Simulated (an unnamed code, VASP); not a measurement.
**Zr2CO2: VASP beside the unnamed code**

Contents of POSCAR:

```
Zr2CO2
1.0
    3.2971907544      0.0000000000      0.0000000000
   -1.6485953772      2.8554509544      0.0000000000
    0.0000000000      0.0000000000     26.1600000000
O Zr C
2 2 1
Direct
    0.6666666667      0.3333333333      0.5405599362
    0.3333333333      0.6666666667      0.7167509993
    0.3333333333      0.6666666667      0.5751902266
    0.6666666667      0.3333333333      0.6820510680
    0.0000000000      0.0000000000      0.6286168890
```

Contents of INCAR.step1:

```
SYSTEM = Zr2CO2
PREC = Accurate
ENCUT = 580
ISMEAR = 0
SIGMA = 0.04
LREAL = .False.
LASPH = .True.
NELM = 120
LDIPOL = .True.
IDIPOL = 3
DIPOL = 0.5 0.5 0.629
NBANDS = 28
GGA = PE
ALGO = Normal
EDIFF = 1E-5
LWAVE = .True.
LCHARG = .False.
GGA_COMPAT = .False.
NELMDL = -8
```

Contents of INCAR.step2:

```
SYSTEM = Zr2CO2
PREC = Accurate
ENCUT = 580
EDIFF = 1E-6
ISMEAR = 0
SIGMA = 0.04
LREAL = .False.
LASPH = .True.
NELM = 120
ALGO = Normal
ISIF = 2
LWAVE = .False.
LCHARG = .False.
LDIPOL = .True.
IDIPOL = 3
DIPOL = 0.5 0.5 0.629
METAGGA = R2SCAN
LMIXTAU = .True.
LUSE_VDW = .True.
IVDW_NL = 2
BPARAM = 11.95
CPARAM = 0.0093
NBANDS = 28
ISTART = 1
GGA_COMPAT = .False.
```

KPOINTS

```
Automatic mesh
0
Gamma
  12 12 1
  0 0 0
```

Input for the unnamed code:

```yaml
crystal:
  lattice:
    - [3.2971907544, 0.0, 0.0]
    - [-1.6485953772, 2.8554509544, 0.0]
    - [0.0, 0.0, 26.16]
  atoms:
    - { symbol: O, position: [0.6666666667, 0.3333333333, 0.5405599362] }
    - { symbol: Zr, position: [0.3333333333, 0.6666666667, 0.5751902266] }
    - { symbol: C, position: [0.0, 0.0, 0.628616889] }
    - { symbol: Zr, position: [0.6666666667, 0.3333333333, 0.682051068] }
    - { symbol: O, position: [0.3333333333, 0.6666666667, 0.7167509993] }
basis:
  ecutwfc: 500
kpoints:
  mp_grid: { grid: [12, 12, 1] }
hamiltonian:
  xc: r2scan
  dispersion: rvv10
  pseudopotentials: { kind: paw, paw: { folder: soft_1 } }
scf:
  occupations: { method: gaussian, width: 0.04 }
  n_extra_bands: 7
  max_iter: 160
output:
  forces: true
  eigenvalues: true
efield:
  axis: 3
  dipole_correction: true
```

Alike in both runs: task single point; functional r2SCAN; dispersion rVV10; k mesh 12 × 12 × 1; occupations gaussian, width 0.04 eV; no spin polarisation.

|  | VASP | unnamed code |
| --- | --- | --- |
| version | VASP 6.6.1 | unnamed code |
| potentials or method | VASP PAW PBE potentials, release 64 (O, Zr_sv, C), cutoff 580 eV | scalar-relativistic, plane waves, PAW |
| valence electrons in the cell | 40 | 40 |

|  | VASP | unnamed code | unnamed code less VASP |
| --- | --- | --- | --- |
| gap on the k mesh at the Fermi level (eV) | 1.24 | 1.24 | +0.002 |
| least direct gap on the mesh (eV) | 2.14 | 2.14 | +0.002 |
| rms of the force components (eV/Å) | 0.020 | 0.008 | -0.0117 |

VASP's potentials were made for PBE, not for r2SCAN.

How long it took:

- unnamed code: 19 s of wall time on 2 threads of an Intel Xeon 6975P-C (Granite Rapids), started by `dft run input.yaml --threads 2 --pin off --max-ram 5120MiB --backend cpu --events-out ev --progress --plain --runs-dir out`.

Each time is that of a single run on a shared host, so it is rough. A run may also have computed things that aren't shown. The unnamed code was a development build.
